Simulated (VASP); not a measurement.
# KBr in VASP: further runs

KBr is run at these levels: LDA; tasks: single point.

Everything below comes from runs of VASP 6.6.1. Logs are shortened: lines on timing, memory, paths and dates and some standing lists are left out, and cuts for length are marked.

## Step 1: The cell of the first run

Symmetry: Fm-3m, No. 225, cubic system. Conventional cell: a = 6.343 Å, b = 6.343 Å, c = 6.343 Å, α = 90.00°, β = 90.00°, γ = 90.00°. Within 4.2 Å of K (site symmetry m-3m) lie 6 Br at 3.17 Å. Within 4.2 Å of Br (site symmetry m-3m) lie 6 K at 3.17 Å.

## Step 2: Single point, LDA

INCAR reads:

```
PREC     = Accurate       # precision mode
ENCUT    = 500            # plane-wave cutoff, eV
EDIFF    = 1E-6           # SCF threshold, eV
ISMEAR   = 0              # smearing method
SIGMA    = 0.01           # smearing width, eV
LREAL    = False          # projectors in reciprocal space
LASPH    = True           # aspherical terms in the spheres
NELM     = 120            # most SCF steps
ALGO     = Normal         # electronic algorithm
ISIF     = 2              # what is computed and relaxed
LWAVE    = False          # write WAVECAR
LCHARG   = False          # write CHGCAR
NBANDS   = 15             # bands
GGA_COMPAT= False
```

KPOINTS reads:

```
regular mesh
0
Gamma
  6 6 6
```

POSCAR reads:

```
KBr
1.0
    0.0000000000      3.1716155458      3.1716155458
    3.1716155458      0.0000000000      3.1716155458
    3.1716155458      3.1716155458      0.0000000000
K Br
1 1
Direct
    0.0000000000      0.0000000000      0.0000000000
    0.5000000000      0.5000000000      0.5000000000
```

Potentials or basis: VASP PAW LDA potentials, release 64 (K_sv, Br).

On the command line:

```bash
$ cat potpaw_LDA.64/K_sv/POTCAR potpaw_LDA.64/Br/POTCAR > POTCAR
$ mpirun -np 1 vasp_std > vasp.out
```

OUTCAR:

```text
PREC = Accurate
   ENCUT = 500
   EDIFF = 1E-6
   ISMEAR = 0
   LREAL = False
   LASPH = True
   NELM = 120
   ISIF = 2

 ion  position               nearest neighbor table
   1  0.000  0.000  0.000-   2 3.17   2 3.17   2 3.17   2 3.17   2 3.17   2 3.17
   2  0.500  0.500  0.500-   1 3.17   1 3.17   1 3.17   1 3.17   1 3.17   1 3.17

  LATTYP: Found a face centered cubic cell.
 ALAT       =     6.3432310916

  Lattice vectors:

 A1 = (   0.0000000000,   3.1716155458,   3.1716155458)
 A2 = (   3.1716155458,   0.0000000000,   3.1716155458)
 A3 = (   3.1716155458,   3.1716155458,   0.0000000000)

Analysis of symmetry for initial positions (statically):
=====================================================================
 Subroutine PRICEL returns:
 Original cell was already a primitive cell.

 Routine SETGRP: Setting up the symmetry group for a
 face centered cubic supercell.

 Subroutine GETGRP returns: Found 48 space group operations
 (whereof 48 operations were pure point group operations)
 out of a pool of 48 trial point group operations.

The static configuration has the point symmetry O_h .

Analysis of symmetry for dynamics (positions and initial velocities):
=====================================================================
 Subroutine PRICEL returns:
 Original cell was already a primitive cell.

 Routine SETGRP: Setting up the symmetry group for a
 face centered cubic supercell.

 Subroutine GETGRP returns: Found 48 space group operations
 (whereof 48 operations were pure point group operations)
 out of a pool of 48 trial point group operations.

The dynamic configuration has the point symmetry O_h .

 Subroutine INISYM returns: Found 48 space group operations
 (whereof 48 operations are pure point group operations),
 and found     1 'primitive' translations

----------------------------------------------------------------------------------------

                                     Primitive cell

  volume of cell :      63.8075

  direct lattice vectors                    reciprocal lattice vectors
     0.000000000  3.171615546  3.171615546    -0.157648363  0.157648363  0.157648363
     3.171615546  0.000000000  3.171615546     0.157648363 -0.157648363  0.157648363
     3.171615546  3.171615546  0.000000000     0.157648363  0.157648363 -0.157648363

  length of vectors
     4.485341720  4.485341720  4.485341720     0.273054975  0.273054975  0.273054975

  position of ions in fractional coordinates (direct lattice)
     0.000000000  0.000000000  0.000000000
     0.500000000  0.500000000  0.500000000

  ion indices of the primitive-cell ions
   primitive index   ion index
                 1           1
                 2           2

----------------------------------------------------------------------------------------

 KPOINTS: regular mesh

Automatic generation of k-mesh.
 Grid dimensions read from file:
 generate k-points for:    6    6    6

 Generating k-lattice:

  Cartesian coordinates                     Fractional coordinates (reciprocal lattice)
    -0.026274727  0.026274727  0.026274727     0.166666667  0.000000000  0.000000000
     0.026274727 -0.026274727  0.026274727     0.000000000  0.166666667  0.000000000
     0.026274727  0.026274727 -0.026274727     0.000000000  0.000000000  0.166666667

  Length of vectors
     0.045509163  0.045509163  0.045509163

  Shift w.r.t. Gamma in fractional coordinates (k-lattice)
     0.000000000  0.000000000  0.000000000

 Subroutine IBZKPT returns following result:
 ===========================================

 Found     16 irreducible k-points:

 Following reciprocal coordinates:
            Coordinates               Weight
  0.000000  0.000000  0.000000      1.000000
  0.166667  0.000000  0.000000      8.000000
  0.333333  0.000000  0.000000      8.000000
  0.500000  0.000000  0.000000      4.000000
  0.166667  0.166667  0.000000      6.000000
  0.333333  0.166667  0.000000     24.000000
[... 8 lines left out ...]
 -0.333333  0.333333  0.166667     24.000000
 -0.333333  0.500000  0.166667     12.000000
   k-points           NKPTS =     16   k-points in BZ     NKDIM =     16   number of bands    NBANDS=     15
   number of dos      NEDOS =    301   number of ions     NIONS =      2
   total plane-waves  NPLWV =  46656
   dimension x,y,z NGX =    36 NGY =   36 NGZ =   36
   dimension x,y,z NGXF=    72 NGYF=   72 NGZF=   72
   ions per type =               1   1
   NGX,Y,Z   is equivalent  to a cutoff of  13.34, 13.34, 13.34 a.u.
   NGXF,Y,Z  is equivalent  to a cutoff of  26.69, 26.69, 26.69 a.u.
 SYSTEM =  unknown system
   PREC   = accura    normal or accurate (medium, high low for compatibility)
   ISTART =      0    job   : 0-new  1-cont  2-samecut
   ICHARG =      2    charge: 1-file 2-atom 10-const
   ISPIN  =      1    spin polarized calculation?
   LNONCOLLINEAR =      F non collinear calculations
   LSORBIT =      F    spin-orbit coupling
   LASPH  =      T    aspherical Exc in radial PAW
   ENCUT  =  500.0 eV  36.75 Ry    6.06 a.u.   8.18  8.18  8.18*2*pi/ulx,y,z
   NELM   =    120;   NELMIN=  2; NELMDL= -5     # of ELM steps
   EDIFF  = 0.1E-05   stopping-criterion for ELM
   LREAL  =      F    real-space projection
   EDIFFG = 0.1E-04   stopping-criterion for IOM
   NSW    =      0    number of steps for IOM
   IBRION =     -1    ionic relax: 0-MD 1-quasi-New 2-CG
   NFREE  =      0    steps in history (QN), initial steepest desc. (CG)
   ISIF   =      2    stress and relaxation
   ISYM   =      2    0-nonsym 1-usesym 2-fastsym
   POTIM  = 0.5000    time-step for ionic-motion
   TEBEG  =    0.0;   TEEND  =   0.0 temperature during run
   PSTRESS=    0.0 pullay stress
   NELECT =      16.0000    total number of electrons
   NUPDOWN=      -1.0000    fix difference up-down
   EMIN   =  10.00;   EMAX   =-10.00  energy-range for DOS
   EFERMI =   0.00;   METHOD = LEGACY
   ISMEAR =     0;   SIGMA  =   0.01  broadening in eV -4-tet -1-fermi 0-gaus
   EFERMI_NEDOS =   21; number of points for ismear=-14 and -15
   IALGO  =     38    algorithm
   IMIX   =      4    mixing-type and parameters
     AMIX     =   0.40;   BMIX     =  1.00
     AMIX_MAG =   1.60;   BMIX_MAG =  1.00
  volume/ion in A,a.u.               =      31.90       215.30
  Fermi-wavevector in a.u.,A,eV,Ry     =   1.032344  1.950847 14.500183  1.065733
  Thomas-Fermi vector in A             =   2.166537
   LORBIT       =      0    0 simple, 1 ext, 2 COOP (PROOUT), +10 PAW based schemes
   GGA     = CA    functional components
   LHFCALC =     F    Hartree Fock is set to
   AEXX    =    0.0000 exact exchange contribution
   IVDW    =     0    specifies the selected vdW correction
   LEPSILON=     F    determine dielectric tensor
   LRPA    =     F    only Hartree local field effects (RPA)
 non-spin polarized calculation
 Gauss-broadening in eV      SIGMA  =   0.01
  energy-cutoff  :      500.00
  volume of cell :       63.81
 maximum number of plane-waves:      1639
 NGX is ok and might be reduce to    36

 number of electron      15.9999999 magnetization

 Free energy of the ion-electron system (eV)
  ---------------------------------------------------
  ext. energy  EPLUGINS =         0.00000000
  ---------------------------------------------------
  free energy    TOTEN  =        -6.83311950 eV

  energy without entropy =       -6.83311950  energy(sigma->0) =       -6.83311950

 E-fermi :  -1.3299     XC(G=0):  -8.3722

 val. band max:       -1.3800670710   @ k =   0.0000   0.0000   0.0000
 cond. band min:       2.9892841245   @ k =   0.0000   0.0000   0.0000
 fundamental gap:      4.3693511955
 Fermi energy:        -1.3298901112

 k-point     1 :       0.0000    0.0000    0.0000
  band No.  band energies     occupation
      1     -28.5684      2.00000
      2     -13.8686      2.00000
      3     -12.2948      2.00000
      4     -12.2948      2.00000
      5     -12.2948      2.00000
      6      -1.3801      2.00000
      7      -1.3801      2.00000
      8      -1.3801      2.00000
      9       2.9893      0.00000
     10       5.9549      0.00000
     11       5.9549      0.00000
     12       5.9549      0.00000
     13       6.9129      0.00000
     14       6.9129      0.00000
     15      10.0933      0.00000

 k-point     2 :       0.1667    0.0000    0.0000
  band No.  band energies     occupation
      1     -28.5654      2.00000
      2     -13.9269      2.00000
      3     -12.2968      2.00000
      4     -12.2968      2.00000
      5     -12.2115      2.00000
      6      -1.8643      2.00000
      7      -1.5070      2.00000
      8      -1.5070      2.00000
      9       3.7472      0.00000
     10       5.8295      0.00000
     11       6.3237      0.00000
     12       6.3237      0.00000
     13       7.3539      0.00000
     14       7.3539      0.00000
     15      11.1614      0.00000

 k-point     3 :       0.3333    0.0000    0.0000
  band No.  band energies     occupation
      1     -28.5594      2.00000
      2     -14.0298      2.00000
      3     -12.3008      2.00000
      4     -12.3008      2.00000
      5     -12.0569      2.00000
      6      -2.5944      2.00000
      7      -1.7401      2.00000
      8      -1.7401      2.00000
      9       4.8052      0.00000
     10       6.3370      0.00000
     11       7.3134      0.00000
     12       7.3134      0.00000
     13       8.4449      0.00000
     14       8.4449      0.00000
     15      10.5306      0.00000

 k-point     4 :       0.5000    0.0000    0.0000
  band No.  band energies     occupation
      1     -28.5564      2.00000
      2     -14.0761      2.00000
      3     -12.3028      2.00000
      4     -12.3028      2.00000
      5     -11.9839      2.00000
      6      -2.8954      2.00000
      7      -1.8480      2.00000
      8      -1.8480      2.00000
      9       5.1154      0.00000
     10       6.9718      0.00000
     11       8.4421      0.00000
     12       8.4421      0.00000
     13       8.8283      0.00000
     14       8.8283      0.00000
     15      10.0960      0.00000
[... 163 lines left out ...]
 k-point    14 :       0.5000    0.3333    0.1667
  band No.  band energies     occupation
      1     -28.5557      2.00000
      2     -13.9301      2.00000
      3     -12.3645      2.00000
      4     -12.3324      2.00000
      5     -12.1499      2.00000
      6      -2.4851      2.00000
      7      -1.8462      2.00000
      8      -1.8404      2.00000
      9       5.1518      0.00000
     10       5.8148      0.00000
     11       7.5298      0.00000
     12       8.3692      0.00000
     13       8.5429      0.00000
     14       8.7842      0.00000
     15       9.9912      0.00000

 k-point    15 :      -0.3333    0.3333    0.1667
  band No.  band energies     occupation
      1     -28.5538      2.00000
      2     -13.9127      2.00000
      3     -12.3818      2.00000
      4     -12.3596      2.00000
      5     -12.1425      2.00000
      6      -2.4313      2.00000
      7      -2.0420      2.00000
      8      -1.9006      2.00000
      9       5.6891      0.00000
     10       6.0629      0.00000
     11       7.3861      0.00000
     12       7.9471      0.00000
     13       9.0833      0.00000
     14       9.5239      0.00000
     15      10.0886      0.00000

 k-point    16 :      -0.3333    0.5000    0.1667
  band No.  band energies     occupation
      1     -28.5529      2.00000
      2     -13.8212      2.00000
      3     -12.4323      2.00000
      4     -12.3828      2.00000
      5     -12.2199      2.00000
      6      -2.2404      2.00000
      7      -2.0019      2.00000
      8      -1.9299      2.00000
      9       4.8788      0.00000
     10       6.7151      0.00000
     11       6.9076      0.00000
     12       8.0713      0.00000
     13       8.7758      0.00000
     14       9.6094      0.00000
     15      10.2828      0.00000

------------------------ aborting loop because EDIFF is reached ----------------------------------------

  FORCE on cell =-STRESS in cart. coord.  units (eV):
  Direction    XX          YY          ZZ          XY          YZ          ZX
  --------------------------------------------------------------------------------------
  -------------------------------------------------------------------------------------
  Total        0.1508240      0.1508240      0.1508240     -0.0000000      0.0000000     -0.0000000
  in kB        3.7871233      3.7871233      3.7871233     -0.0000000      0.0000000     -0.0000000
  external PRESSURE =       3.7871233 kB  Pullay stress =       0.0000000 kB

 VOLUME and BASIS-vectors are now :
 -----------------------------------------------------------------------------
  energy-cutoff  :      500.00
  volume of cell :       63.81
      direct lattice vectors                 reciprocal lattice vectors
     0.000000000  3.171615546  3.171615546    -0.157648363  0.157648363  0.157648363
     3.171615546  0.000000000  3.171615546     0.157648363 -0.157648363  0.157648363
     3.171615546  3.171615546  0.000000000     0.157648363  0.157648363 -0.157648363

 POSITION                                       TOTAL-FORCE (eV/Angst)
 -----------------------------------------------------------------------------------
      0.00000      0.00000      0.00000         0.000000     -0.000000      0.000000
      3.17162      3.17162      3.17162        -0.000000      0.000000     -0.000000
 -----------------------------------------------------------------------------------
    total drift:                                0.000000      0.000000      0.000000

  FREE ENERGIE OF THE ION-ELECTRON SYSTEM (eV)
  ---------------------------------------------------
  free  energy   TOTEN  =        -6.8331195024 eV

  energy  without entropy=       -6.8331195024  energy(sigma->0) =       -6.83311950
```

Run time: 20 s. Hardware: 1 thread of Intel Xeon (Emerald Rapids), shared host; peak memory 0.17 GiB.

What came out:

```
Free energy            : -6.8331 eV
Pressure               : 0.4 GPa
Band gap on the k mesh : 4.37 eV
```

## Step 3: Single point, LDA (equal xy, yz and zx engineering shears of +0.5 %)

INCAR reads:

```
SYSTEM = KBr
PREC     = Accurate       ! precision mode
ENCUT    = 500            ! plane-wave cutoff, eV
EDIFF    = 1E-6           ! SCF threshold, eV
ISMEAR   = 0              ! smearing method
SIGMA    = 0.01           ! smearing width, eV
LREAL    = .FALSE.        ! projectors in reciprocal space
LASPH    = .TRUE.         ! aspherical terms in the spheres
NELM     = 120            ! most SCF steps
ALGO     = Normal         ! electronic algorithm
ISIF     = 2              ! what is computed and relaxed
LWAVE    = .FALSE.        ! write WAVECAR
LCHARG   = .FALSE.        ! write CHGCAR
GGA      = CA             ! functional
NBANDS   = 15             ! bands
GGA_COMPAT= .FALSE.
```

KPOINTS reads:

```
Automatic mesh
0
G
  6 6 6
  0 0 0
```

POSCAR reads:

```
KBr
1.0
    0.0159377666      3.1955221956      3.1955221956
    3.1955221956      0.0159377666      3.1955221956
    3.1955221956      3.1955221956      0.0159377666
K Br
1 1
Direct
    0.0000000000      0.0000000000      0.0000000000
    0.5000000000      0.5000000000      0.5000000000
```

Potentials or basis: VASP PAW LDA potentials, release 64 (K_sv, Br).

On the command line:

```bash
$ cat potpaw_LDA.64/K_sv/POTCAR potpaw_LDA.64/Br/POTCAR > POTCAR
$ mpirun -np 1 vasp_std > vasp.out
```

Run time: 32 s. Hardware: 1 thread of Intel Xeon 8481C, shared host; peak memory 0.18 GiB.

Results (log left out):

| Quantity | Value |
| --- | --- |
| Free energy | -6.8345 eV |
| Pressure | 0.1 GPa |
| Band gap on the k mesh | 4.32 eV |

Levels at points of the mesh, in eV from the valence-band top:
```csv
k point,band 5,band 6,band 7,band 8,band 9,band 10,band 11,band 12
"(0.00, 0.00, 0.00)",-10.94,-0.02,0.00,0.00,4.32,7.29,7.36,7.36
"(0.50, 0.00, 0.00)",-10.65,-1.49,-0.47,-0.45,6.46,8.30,9.76,9.81
"(0.50, 0.50, 0.00)",-11.00,-0.97,-0.35,-0.33,5.40,7.24,9.35,9.73
"(0.50, 0.50, 0.50)",-10.64,-1.49,-0.44,-0.44,6.46,8.27,9.76,9.76
```

Caveat: the cell differs from its parent crystal (equal xy, yz and zx engineering shears of +0.5 %).

(Continued in part 2 of 2.)
